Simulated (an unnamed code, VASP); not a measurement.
# One calculation of Cu, two programs

```
CELL_PARAMETERS angstrom
-1.48090 1.48090 1.32430
1.48090 -1.48090 1.32430
1.48090 1.48090 -1.32430
ATOMIC_POSITIONS crystal
Cu 0.00000 0.00000 0.00000
```

Alike in both runs: task single point; functional LDA; k mesh 22 × 22 × 22; occupations gaussian, width 0.15 eV; no spin polarisation.

```csv
,VASP,unnamed code
version,VASP 6.6.1,unnamed code
potentials or method,"VASP PAW LDA potentials, release 64 (Cu_sv_GW)","scalar-relativistic, plane waves, PAW"
plane-wave cutoff (eV),820,520
valence electrons in the cell,19,19
```

The unnamed code gave:

| Quantity | Value |
| --- | --- |
| gap on the k mesh at the Fermi level (eV) | none |
| pressure (GPa) | -9.5 |
| traceless stress, the component that is largest in VASP (GPa) | 0.47 |

Task: What did VASP give for the same quantities?

Result: gap on the k mesh at the Fermi level (eV): none; pressure (GPa): -10.1; traceless stress, the component that is largest in VASP (GPa): 0.49.

The unnamed code warns that its potentials were made for another functional, while VASP's fit it. LDA's correlation is that of Perdew and Zunger in VASP and of Perdew and Wang (1992) in the unnamed code. A gap of «none» marks a metal or a gap that the smearing closes.

Cost of the runs:

- unnamed code: 3.5 s of wall time on 1 thread of an AMD EPYC 9R45 (Zen 5), started by `dft run input.yaml --threads 1 --pin off --max-ram 2048MiB --backend cpu --events-out ev --progress --plain --runs-dir out`.

Each run was timed once on a host shared with other jobs, which can slow it. A time includes anything else that the run computed. The unnamed code was a development build. These times show the scale of the cost.
